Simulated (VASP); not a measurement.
# Ca3CdF8 (Cmmm) in VASP: single point with r2SCAN

Aim: the single point of Ca3CdF8 with r2SCAN.

All numbers are computed with VASP 6.6.1; they aren't measurements. Logs are shortened: lines on timing, memory, paths and dates and some standing lists are left out, and cuts for length are marked.

### 1 The cell of the first run

Symmetry: Cmmm, No. 65, orthorhombic system. The conventional cell has a = 7.679 Å, b = 10.854 Å, c = 3.835 Å, α = 90.00°, β = 90.00°, γ = 90.00°. Within 3.1 Å of Cd (site symmetry mmm) lie 8 F at 2.34 Å. Within 3.1 Å of F (site symmetry m2m) lie 4 Ca at 2.35 Å and 6 F at 2.72 Å. Within 3.1 Å of F (site symmetry m2m) lie 2 Cd at 2.34 Å and 2 Ca at 2.35 Å and 6 F at 2.70 to 2.72 Å. F (site symmetry m) has 1 Cd at 2.34 Å and 3 Ca at 2.35 to 2.36 Å and 6 F at 2.71 to 2.72 Å within 3.1 Å. Ca (site symmetry 2/m) has 8 F at 2.35 Å within 3.1 Å. Within 3.1 Å of Ca (site symmetry mmm) lie 8 F at 2.35 to 2.36 Å.

### 2 Single point, r2SCAN

Input file POSCAR:

```
Ca3CdF8
1.0
    3.8394894788     -5.4268059868      0.0000000000
    3.8394894788      5.4268059868      0.0000000000
    0.0000000000      0.0000000000      3.8351425903
Cd F Ca
1 8 3
Direct
    0.0000000000      0.0000000000      0.0000000000
    0.3746346776      0.6253653224      0.5000000000
    0.1243384212      0.8756615788      0.5000000000
    0.8757082325      0.6261540446      0.0000000000
    0.6261540446      0.8757082325      0.0000000000
    0.3738459554      0.1242917675      0.0000000000
    0.1242917675      0.3738459554      0.0000000000
    0.8756615788      0.1243384212      0.5000000000
    0.6253653224      0.3746346776      0.5000000000
    0.5000000000      0.0000000000      0.5000000000
    0.0000000000      0.5000000000      0.5000000000
    0.5000000000      0.5000000000      0.0000000000
```

Input file INCAR.step1:

```
PREC = Accurate
ENCUT = 520
ISMEAR = 0
SIGMA = 0.01
LREAL = False
LASPH = True
NELM = 100
NBANDS = 61
GGA = PE
ALGO = Normal
EDIFF = 1E-4
LWAVE = True
LCHARG = False
```

Input file INCAR.step2:

```
PREC = Accurate
ENCUT = 520
EDIFF = 1E-6
ISMEAR = 0
SIGMA = 0.01
LREAL = False
LASPH = True
NELM = 100
ALGO = Normal
ISIF = 2
LWAVE = False
LCHARG = False
METAGGA = R2SCAN
LMIXTAU = True
NBANDS = 61
ISTART = 1
```

Input file KPOINTS:

```
Automatic mesh
0
Gamma
  4 4 6
```

Potentials or basis: VASP PAW PBE potentials, release 64 (Cd, F, Ca_sv).

Started as:

```sh
$ cat potpaw_PBE.64/Cd/POTCAR potpaw_PBE.64/F/POTCAR potpaw_PBE.64/Ca_sv/POTCAR > POTCAR
$ cp INCAR.step1 INCAR
$ mpirun -np 1 vasp_std > vasp.out
$ cp INCAR.step2 INCAR
$ mpirun -np 1 vasp_std > vasp.out
```

OUTCAR:

```text
PREC = Accurate
   ENCUT = 520
   EDIFF = 1E-6
   ISMEAR = 0
   LREAL = False
   LASPH = True
   NELM = 100
   ISIF = 2
   METAGGA = R2SCAN
   ISTART = 1

 ion  position               nearest neighbor table
   1  0.000  0.000  0.000-   4 2.34   5 2.34   6 2.34   7 2.34   3 2.34   8 2.34   3 2.34   8 2.34

   2  0.375  0.625  0.500-  10 2.35  11 2.35  12 2.35  12 2.35
   3  0.124  0.876  0.500-   1 2.34   1 2.34  11 2.35  10 2.35
   4  0.876  0.626  0.000-   1 2.34  11 2.35  11 2.35  12 2.36
   5  0.626  0.876  0.000-   1 2.34  10 2.35  10 2.35  12 2.36
   6  0.374  0.124  0.000-   1 2.34  10 2.35  10 2.35  12 2.36
   7  0.124  0.374  0.000-   1 2.34  11 2.35  11 2.35  12 2.36
   8  0.876  0.124  0.500-   1 2.34   1 2.34  11 2.35  10 2.35
   9  0.625  0.375  0.500-  10 2.35  11 2.35  12 2.35  12 2.35
  10  0.500  0.000  0.500-   2 2.35   9 2.35   6 2.35   5 2.35   5 2.35   6 2.35   8 2.35   3 2.35

  11  0.000  0.500  0.500-   2 2.35   9 2.35   7 2.35   4 2.35   4 2.35   7 2.35   8 2.35   3 2.35

  12  0.500  0.500  0.000-   2 2.35   9 2.35   2 2.35   9 2.35   7 2.36   4 2.36   5 2.36   6 2.36

  LATTYP: Found a base centered orthorhombic cell.
 ALAT       =     7.6789789576
 B/A-ratio  =     1.4134186372
 C/A-ratio  =     0.4994339236

  Lattice vectors:

 A1 = (   3.8394894788,  -5.4268059868,   0.0000000000)
 A2 = (   3.8394894788,   5.4268059868,   0.0000000000)
 A3 = (   0.0000000000,   0.0000000000,   3.8351425903)

Analysis of symmetry for initial positions (statically):
=====================================================================
 Subroutine PRICEL returns:
 Original cell was already a primitive cell.

 Routine SETGRP: Setting up the symmetry group for a
 base centered orthorhombic supercell.

 Subroutine GETGRP returns: Found  8 space group operations
 (whereof  8 operations were pure point group operations)
 out of a pool of  8 trial point group operations.

The static configuration has the point symmetry D_2h.

Analysis of symmetry for dynamics (positions and initial velocities):
=====================================================================
 Subroutine PRICEL returns:
 Original cell was already a primitive cell.

 Routine SETGRP: Setting up the symmetry group for a
 base centered orthorhombic supercell.

 Subroutine GETGRP returns: Found  8 space group operations
[... 133 lines left out ...]
   PSTRESS=    0.0 pullay stress
   NELECT =      98.0000    total number of electrons
   NUPDOWN=      -1.0000    fix difference up-down
   EMIN   =  10.00;   EMAX   =-10.00  energy-range for DOS
   EFERMI =   0.00;   METHOD = LEGACY
   ISMEAR =     0;   SIGMA  =   0.01  broadening in eV -4-tet -1-fermi 0-gaus
   EFERMI_NEDOS =   21; number of points for ismear=-14 and -15
   IALGO  =     38    algorithm
   IMIX   =      4    mixing-type and parameters
     AMIX     =   0.40;   BMIX     =  1.00
     AMIX_MAG =   1.60;   BMIX_MAG =  1.00
  volume/ion in A,a.u.               =      13.32        89.88
  Fermi-wavevector in a.u.,A,eV,Ry     =   1.390829  2.628286 26.319185  1.934406
  Thomas-Fermi vector in A             =   2.514727
   LORBIT       =      0    0 simple, 1 ext, 2 COOP (PROOUT), +10 PAW based schemes
   METAGGA = R2SCAN    functional components
   LHFCALC =     F    Hartree Fock is set to
   AEXX    =    0.0000 exact exchange contribution
   IVDW    =     0    specifies the selected vdW correction
   LEPSILON=     F    determine dielectric tensor
   LRPA    =     F    only Hartree local field effects (RPA)
 non-spin polarized calculation
 Gauss-broadening in eV      SIGMA  =   0.01
  energy-cutoff  :      520.00
  volume of cell :      159.82
 maximum number of plane-waves:      4330
 NGX is ok and might be reduce to    50
   NGX = 25   NGY = 25   NGZ = 15

 number of electron      98.0000021 magnetization

 Free energy of the ion-electron system (eV)
  ---------------------------------------------------
  ext. energy  EPLUGINS =         0.00000000
  ---------------------------------------------------
  free energy    TOTEN  =      -111.54894823 eV

  energy without entropy =     -111.54894823  energy(sigma->0) =     -111.54894823

 E-fermi :  -1.3423     XC(G=0): -10.4918

 val. band max:       -1.4900972201   @ k =   0.0000   0.0000   0.5000
 cond. band min:       4.4998436487   @ k =   0.0000   0.0000   0.0000
 fundamental gap:      5.9899408688
 Fermi energy:        -1.3422550110

 k-point     1 :       0.0000    0.0000    0.0000
  band No.  band energies     occupation
      1     -38.8465      2.00000
      2     -38.8003      2.00000
      3     -38.7960      2.00000
      4     -22.9994      2.00000
      5     -22.8762      2.00000
      6     -22.7646      2.00000
[... 1525 lines left out ...]
     60       9.4833      0.00000
     61       9.5979      0.00000

 [... further k-points ...]

------------------------ aborting loop because EDIFF is reached ----------------------------------------

  FORCE on cell =-STRESS in cart. coord.  units (eV):
  Direction    XX          YY          ZZ          XY          YZ          ZX
  --------------------------------------------------------------------------------------
  -------------------------------------------------------------------------------------
  Total        0.7262302      0.7267496      0.7352320      0.0000000      0.0000000      0.0000000
  in kB        7.2804055      7.2856128      7.3706479      0.0000000      0.0000000      0.0000000
  external PRESSURE =       7.3122221 kB  Pullay stress =       0.0000000 kB

 VOLUME and BASIS-vectors are now :
 -----------------------------------------------------------------------------
  energy-cutoff  :      520.00
  volume of cell :      159.82
      direct lattice vectors                 reciprocal lattice vectors
     3.839489479 -5.426805987  0.000000000     0.130225647 -0.092135227  0.000000000
     3.839489479  5.426805987  0.000000000     0.130225647  0.092135227  0.000000000
     0.000000000  0.000000000  3.835142590     0.000000000  0.000000000  0.260746498

 POSITION                                       TOTAL-FORCE (eV/Angst)
 -----------------------------------------------------------------------------------
      0.00000      0.00000      0.00000        -0.000000     -0.000000     -0.000000
      3.83949      1.36067      1.91757        -0.000000      0.000669      0.000000
      3.83949      4.07729      1.91757        -0.000000     -0.015227      0.000000
      5.76638     -1.35428      0.00000        -0.011541     -0.006022     -0.000000
      5.76638      1.35428      0.00000        -0.011541      0.006022     -0.000000
      1.91259     -1.35428      0.00000         0.011541     -0.006022      0.000000
      1.91259      1.35428      0.00000         0.011541      0.006022      0.000000
      3.83949     -4.07729      1.91757        -0.000000      0.015227     -0.000000
      3.83949     -1.36067      1.91757        -0.000000     -0.000669     -0.000000
      1.91974     -2.71340      1.91757         0.000000     -0.000000     -0.000000
      1.91974      2.71340      1.91757        -0.000000     -0.000000     -0.000000
      3.83949      0.00000      0.00000        -0.000000     -0.000000     -0.000000
 -----------------------------------------------------------------------------------
    total drift:                                0.000000     -0.000000     -0.000000

  FREE ENERGIE OF THE ION-ELECTRON SYSTEM (eV)
  ---------------------------------------------------
  free  energy   TOTEN  =      -111.5489482276 eV

  energy  without entropy=     -111.5489482276  energy(sigma->0) =     -111.54894823
```

OUTCAR.step1:

```text
PREC = Accurate
   ENCUT = 520
   ISMEAR = 0
   LREAL = False
   LASPH = True
[... 1801 lines left out ...]
      3.83949     -1.36067      1.91757        -0.000000     -0.002028     -0.000000
      1.91974     -2.71340      1.91757         0.000000      0.000000     -0.000000
      1.91974      2.71340      1.91757        -0.000000      0.000000     -0.000000
      3.83949      0.00000      0.00000        -0.000000      0.000000     -0.000000
 -----------------------------------------------------------------------------------
    total drift:                                0.000000     -0.000000     -0.000000

  FREE ENERGIE OF THE ION-ELECTRON SYSTEM (eV)
  ---------------------------------------------------
  free  energy   TOTEN  =       -62.8065323695 eV

  energy  without entropy=      -62.8065323695  energy(sigma->0) =      -62.80653237
```

OSZICAR.step1:

```text
N       E                     dE             d eps       ncg     rms          rms(c)
DAV:   1     0.110009764814E+04    0.11001E+04   -0.54043E+04  3480   0.165E+03
DAV:   2     0.252363568826E+02   -0.10749E+04   -0.10375E+04  4092   0.476E+02
DAV:   3    -0.644137584612E+02   -0.89650E+02   -0.89270E+02  4002   0.146E+02
DAV:   4    -0.690523248754E+02   -0.46386E+01   -0.46318E+01  5832   0.237E+01
DAV:   5    -0.691627739380E+02   -0.11045E+00   -0.11042E+00  4739   0.348E+00    0.168E+01
DAV:   6    -0.629194850752E+02    0.62433E+01   -0.27676E+01  4048   0.285E+01    0.834E+00
DAV:   7    -0.628314241432E+02    0.88061E-01   -0.19326E+00  4568   0.809E+00    0.609E+00
DAV:   8    -0.627900622742E+02    0.41362E-01   -0.49184E-01  4336   0.538E+00    0.765E-01
DAV:   9    -0.628013067480E+02   -0.11244E-01   -0.13809E-01  3990   0.197E+00    0.645E-01
DAV:  10    -0.628022160293E+02   -0.90928E-03   -0.85704E-03  4528   0.562E-01    0.493E-01
DAV:  11    -0.628043351684E+02   -0.21191E-02   -0.18859E-03  4078   0.282E-01    0.157E-01
DAV:  12    -0.628063947938E+02   -0.20596E-02   -0.26433E-03  3976   0.296E-01    0.150E-01
DAV:  13    -0.628065253401E+02   -0.13055E-03   -0.71562E-04  3704   0.188E-01    0.691E-02
DAV:  14    -0.628065323695E+02   -0.70294E-05   -0.12789E-04  2555   0.792E-02
   1 F= -.62806532E+02 E0= -.62806532E+02  d E =-.526513E-77
```

Run time: 21 min. Hardware: 1 thread of Intel Xeon 8259CL, shared host; peak memory 0.43 GiB.

What came out:

| Item | Value |
| --- | --- |
| Free energy | -111.5489 eV |
| Pressure | 0.7 GPa |
| Largest force | 0.015 eV/Å |
| Band gap on the k mesh | 5.99 eV (least direct gap 6.05 eV) |

Forces on the atoms (eV/Å):
```
Cd   0.000  0.000  0.000
F    0.000  0.001  0.000
F    0.000 -0.015  0.000
F   -0.012 -0.006  0.000
F   -0.012  0.006  0.000
F    0.012 -0.006  0.000
F    0.012  0.006  0.000
F    0.000  0.015  0.000
F    0.000 -0.001  0.000
Ca   0.000  0.000  0.000
Ca   0.000  0.000  0.000
Ca   0.000  0.000  0.000
```

Caveat: the PAW data sets were made with another functional, which shifts forces and pressure a little.
